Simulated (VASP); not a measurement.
# CaSe (Fm-3m) in VASP: single point with PBE

Aim: the single point of CaSe with PBE.

All numbers are computed with VASP 6.6.1; they aren't measurements. Logs are shortened: lines on timing, memory, paths and dates and some standing lists are left out, and cuts for length are marked.

## 1. The cell of the first run

The structure is cubic, space group Fm-3m (No. 225). The conventional cell has a = 5.912 Å, b = 5.912 Å, c = 5.912 Å, α = 90.00°, β = 90.00°, γ = 90.00°. Within 3.9 Å of Ca (site symmetry m-3m) lie 6 Se at 2.96 Å. Se (site symmetry m-3m) has 6 Ca at 2.96 Å within 3.9 Å.

## 2. Single point, PBE

INCAR

```
PREC = Accurate
ENCUT = 500
EDIFF = 1E-6
ISMEAR = 0
SIGMA = 0.1
LREAL = F
LASPH = T
NELM = 120
ALGO = Normal
ISIF = 2
LWAVE = F
LCHARG = F
GGA = PE
NBANDS = 15
GGA_COMPAT = F
```

KPOINTS

```
Automatic mesh
0
Gamma
  6 6 6
```

POSCAR

```
CaSe
1.0
    0.0000000000     -2.9560000000     -2.9560000000
    2.9560000000      0.0000000000     -2.9560000000
    2.9560000000     -2.9560000000      0.0000000000
Ca Se
1 1
Direct
    0.0000000000      0.0000000000      0.0000000000
    0.5000000000      0.5000000000      0.5000000000
```

Potentials or basis: VASP PAW PBE potentials, release 64 (Ca_sv, Se).

Started as:

```
$ cat potpaw_PBE.64/Ca_sv/POTCAR potpaw_PBE.64/Se/POTCAR > POTCAR
$ mpirun -np 1 vasp_std > vasp.out
```

OUTCAR:

```text
PREC = Accurate
   ENCUT = 500
   EDIFF = 1E-6
   ISMEAR = 0
   LREAL = F
   LASPH = T
   NELM = 120
   ISIF = 2
   GGA = PE

 ion  position               nearest neighbor table
   1  0.000  0.000  0.000-   2 2.96   2 2.96   2 2.96   2 2.96   2 2.96   2 2.96
   2  0.500  0.500  0.500-   1 2.96   1 2.96   1 2.96   1 2.96   1 2.96   1 2.96

  LATTYP: Found a face centered cubic cell.
 ALAT       =     5.9120000000

  Lattice vectors:

 A1 = (   0.0000000000,  -2.9560000000,  -2.9560000000)
 A2 = (   2.9560000000,   0.0000000000,  -2.9560000000)
 A3 = (   2.9560000000,  -2.9560000000,   0.0000000000)

Analysis of symmetry for initial positions (statically):
=====================================================================
 Subroutine PRICEL returns:
 Original cell was already a primitive cell.

 Routine SETGRP: Setting up the symmetry group for a
 face centered cubic supercell.

 Subroutine GETGRP returns: Found 48 space group operations
 (whereof 48 operations were pure point group operations)
 out of a pool of 48 trial point group operations.

The static configuration has the point symmetry O_h .

Analysis of symmetry for dynamics (positions and initial velocities):
=====================================================================
 Subroutine PRICEL returns:
 Original cell was already a primitive cell.

 Routine SETGRP: Setting up the symmetry group for a
 face centered cubic supercell.

 Subroutine GETGRP returns: Found 48 space group operations
 (whereof 48 operations were pure point group operations)
 out of a pool of 48 trial point group operations.

The dynamic configuration has the point symmetry O_h .

 Subroutine INISYM returns: Found 48 space group operations
 (whereof 48 operations are pure point group operations),
 and found     1 'primitive' translations

----------------------------------------------------------------------------------------

                                     Primitive cell

  volume of cell :      51.6587

  direct lattice vectors                    reciprocal lattice vectors
     0.000000000 -2.956000000 -2.956000000    -0.169147497 -0.169147497 -0.169147497
     2.956000000  0.000000000 -2.956000000     0.169147497  0.169147497 -0.169147497
     2.956000000 -2.956000000  0.000000000     0.169147497 -0.169147497  0.169147497

  length of vectors
     4.180415290  4.180415290  4.180415290     0.292972058  0.292972058  0.292972058

  position of ions in fractional coordinates (direct lattice)
     0.000000000  0.000000000  0.000000000
     0.500000000  0.500000000  0.500000000

  ion indices of the primitive-cell ions
   primitive index   ion index
                 1           1
                 2           2

----------------------------------------------------------------------------------------

 KPOINTS: Automatic mesh

Automatic generation of k-mesh.
 Grid dimensions read from file:
 generate k-points for:    6    6    6

 Generating k-lattice:

  Cartesian coordinates                     Fractional coordinates (reciprocal lattice)
    -0.028191249 -0.028191249 -0.028191249     0.166666667  0.000000000  0.000000000
     0.028191249  0.028191249 -0.028191249     0.000000000  0.166666667  0.000000000
     0.028191249 -0.028191249  0.028191249     0.000000000  0.000000000  0.166666667

  Length of vectors
     0.048828676  0.048828676  0.048828676

  Shift w.r.t. Gamma in fractional coordinates (k-lattice)
     0.000000000  0.000000000  0.000000000

 Subroutine IBZKPT returns following result:
 ===========================================

 Found     16 irreducible k-points:

 Following reciprocal coordinates:
            Coordinates               Weight
  0.000000  0.000000  0.000000      1.000000
  0.166667  0.000000  0.000000      8.000000
  0.333333  0.000000  0.000000      8.000000
  0.500000  0.000000  0.000000      4.000000
  0.166667  0.166667  0.000000      6.000000
  0.333333  0.166667  0.000000     24.000000
[... 8 lines left out ...]
 -0.333333  0.333333  0.166667     24.000000
 -0.333333  0.500000  0.166667     12.000000
   k-points           NKPTS =     16   k-points in BZ     NKDIM =     16   number of bands    NBANDS=     15
   number of dos      NEDOS =    301   number of ions     NIONS =      2
   total plane-waves  NPLWV =  27000
   dimension x,y,z NGX =    30 NGY =   30 NGZ =   30
   dimension x,y,z NGXF=    60 NGYF=   60 NGZF=   60
   ions per type =               1   1
   NGX,Y,Z   is equivalent  to a cutoff of  11.93, 11.93, 11.93 a.u.
   NGXF,Y,Z  is equivalent  to a cutoff of  23.86, 23.86, 23.86 a.u.
 SYSTEM =  unknown system
   PREC   = accura    normal or accurate (medium, high low for compatibility)
   ISTART =      0    job   : 0-new  1-cont  2-samecut
   ICHARG =      2    charge: 1-file 2-atom 10-const
   ISPIN  =      1    spin polarized calculation?
   LNONCOLLINEAR =      F non collinear calculations
   LSORBIT =      F    spin-orbit coupling
   LASPH  =      T    aspherical Exc in radial PAW
   ENCUT  =  500.0 eV  36.75 Ry    6.06 a.u.   7.62  7.62  7.62*2*pi/ulx,y,z
   NELM   =    120;   NELMIN=  2; NELMDL= -5     # of ELM steps
   EDIFF  = 0.1E-05   stopping-criterion for ELM
   LREAL  =      F    real-space projection
   EDIFFG = 0.1E-04   stopping-criterion for IOM
   NSW    =      0    number of steps for IOM
   IBRION =     -1    ionic relax: 0-MD 1-quasi-New 2-CG
   NFREE  =      0    steps in history (QN), initial steepest desc. (CG)
   ISIF   =      2    stress and relaxation
   ISYM   =      2    0-nonsym 1-usesym 2-fastsym
   POTIM  = 0.5000    time-step for ionic-motion
   TEBEG  =    0.0;   TEEND  =   0.0 temperature during run
   PSTRESS=    0.0 pullay stress
   NELECT =      16.0000    total number of electrons
   NUPDOWN=      -1.0000    fix difference up-down
   EMIN   =  10.00;   EMAX   =-10.00  energy-range for DOS
   EFERMI =   0.00;   METHOD = LEGACY
   ISMEAR =     0;   SIGMA  =   0.10  broadening in eV -4-tet -1-fermi 0-gaus
   EFERMI_NEDOS =   21; number of points for ismear=-14 and -15
   IALGO  =     38    algorithm
   IMIX   =      4    mixing-type and parameters
     AMIX     =   0.40;   BMIX     =  1.00
     AMIX_MAG =   1.60;   BMIX_MAG =  1.00
  volume/ion in A,a.u.               =      25.83       174.30
  Fermi-wavevector in a.u.,A,eV,Ry     =   1.107645  2.093145 16.692666  1.226876
  Thomas-Fermi vector in A             =   2.244161
   LORBIT       =      0    0 simple, 1 ext, 2 COOP (PROOUT), +10 PAW based schemes
   GGA     = PE    functional components
   LHFCALC =     F    Hartree Fock is set to
   AEXX    =    0.0000 exact exchange contribution
   IVDW    =     0    specifies the selected vdW correction
   LEPSILON=     F    determine dielectric tensor
   LRPA    =     F    only Hartree local field effects (RPA)
 non-spin polarized calculation
 Gauss-broadening in eV      SIGMA  =   0.10
  energy-cutoff  :      500.00
  volume of cell :       51.66
 maximum number of plane-waves:      1363
   NGX = 15   NGY = 15   NGZ = 15

 number of electron      15.9999998 magnetization

 Free energy of the ion-electron system (eV)
  ---------------------------------------------------
  ext. energy  EPLUGINS =         0.00000000
  ---------------------------------------------------
  free energy    TOTEN  =        -9.47893848 eV

  energy without entropy =       -9.47893848  energy(sigma->0) =       -9.47893848

 E-fermi :   2.9267     XC(G=0):  -9.1620

 val. band max:        2.4586244068   @ k =   0.0000   0.0000   0.0000
 cond. band min:       4.4780234578   @ k =   0.5000   0.5000   0.0000
 fundamental gap:      2.0193990509
 Fermi energy:         2.9267288471

 k-point     1 :       0.0000    0.0000    0.0000
  band No.  band energies     occupation
      1     -37.2861      2.00000
      2     -18.2803      2.00000
      3     -18.2803      2.00000
      4     -18.2803      2.00000
      5      -9.3460      2.00000
      6       2.4586      2.00000
      7       2.4586      2.00000
      8       2.4586      2.00000
      9       5.8088      0.00000
     10       6.1640      0.00000
     11       6.1640      0.00000
     12       6.1640      0.00000
     13       6.7344      0.00000
     14       6.7344      0.00000
     15      12.1746      0.00000

 k-point     2 :       0.1667    0.0000    0.0000
  band No.  band energies     occupation
      1     -37.2844      2.00000
      2     -18.3097      2.00000
      3     -18.2822      2.00000
      4     -18.2822      2.00000
      5      -9.1851      2.00000
      6       1.2723      2.00000
      7       2.0681      2.00000
      8       2.0681      2.00000
      9       6.0904      0.00000
     10       6.5213      0.00000
     11       6.5213      0.00000
     12       7.2777      0.00000
     13       7.4318      0.00000
     14       7.4318      0.00000
     15      12.2741      0.00000

 k-point     3 :       0.3333    0.0000    0.0000
  band No.  band energies     occupation
      1     -37.2809      2.00000
      2     -18.3673      2.00000
      3     -18.2861      2.00000
      4     -18.2861      2.00000
      5      -8.8367      2.00000
      6      -0.2276      2.00000
      7       1.4896      2.00000
      8       1.4896      2.00000
      9       6.4036      0.00000
     10       7.3455      0.00000
     11       7.3455      0.00000
     12       8.5627      0.00000
     13       8.8888      0.00000
     14       8.8888      0.00000
     15      11.9353      0.00000
[... 199 lines left out ...]
 k-point    15 :      -0.3333    0.3333    0.1667
  band No.  band energies     occupation
      1     -37.2775      2.00000
      2     -18.3602      2.00000
      3     -18.3259      2.00000
      4     -18.3046      2.00000
      5      -8.6670      2.00000
      6      -0.0703      2.00000
      7       0.6424      2.00000
      8       1.1191      2.00000
      9       6.8985      0.00000
     10       6.9776      0.00000
     11       8.1971      0.00000
     12       8.3679      0.00000
     13       8.4436      0.00000
     14      10.2797      0.00000
     15      11.1062      0.00000

 k-point    16 :      -0.3333    0.5000    0.1667
  band No.  band energies     occupation
      1     -37.2770      2.00000
      2     -18.3508      2.00000
      3     -18.3260      2.00000
      4     -18.3185      2.00000
      5      -8.6973      2.00000
      6       0.1728      2.00000
      7       0.8778      2.00000
      8       0.9448      2.00000
      9       5.7752      0.00000
     10       7.6422      0.00000
     11       7.8132      0.00000
     12       8.2730      0.00000
     13       8.5104      0.00000
     14       9.4826      0.00000
     15      11.9719      0.00000

------------------------ aborting loop because EDIFF is reached ----------------------------------------

  FORCE on cell =-STRESS in cart. coord.  units (eV):
  Direction    XX          YY          ZZ          XY          YZ          ZX
  --------------------------------------------------------------------------------------
  -------------------------------------------------------------------------------------
  Total        0.4377375      0.4377375      0.4377375     -0.0000000      0.0000000      0.0000000
  in kB       13.5762882     13.5762882     13.5762882     -0.0000000      0.0000000      0.0000000
  external PRESSURE =      13.5762882 kB  Pullay stress =       0.0000000 kB

 VOLUME and BASIS-vectors are now :
 -----------------------------------------------------------------------------
  energy-cutoff  :      500.00
  volume of cell :       51.66
      direct lattice vectors                 reciprocal lattice vectors
     0.000000000 -2.956000000 -2.956000000    -0.169147497 -0.169147497 -0.169147497
     2.956000000  0.000000000 -2.956000000     0.169147497  0.169147497 -0.169147497
     2.956000000 -2.956000000  0.000000000     0.169147497 -0.169147497  0.169147497

 POSITION                                       TOTAL-FORCE (eV/Angst)
 -----------------------------------------------------------------------------------
      0.00000      0.00000      0.00000        -0.000000     -0.000000      0.000000
      2.95600     -2.95600     -2.95600         0.000000      0.000000     -0.000000
 -----------------------------------------------------------------------------------
    total drift:                               -0.000000     -0.000000     -0.000000

  FREE ENERGIE OF THE ION-ELECTRON SYSTEM (eV)
  ---------------------------------------------------
  free  energy   TOTEN  =        -9.4789384800 eV

  energy  without entropy=       -9.4789384800  energy(sigma->0) =       -9.47893848
```

Wall time 8.6 s (1 thread of AMD EPYC 7R13 (Zen 3), shared host); peak memory 0.14 GiB.

What came out:

* Free energy: -9.4789 eV
* Pressure: 1.4 GPa
* Band gap on the k mesh: 2.02 eV (least direct gap 2.96 eV)
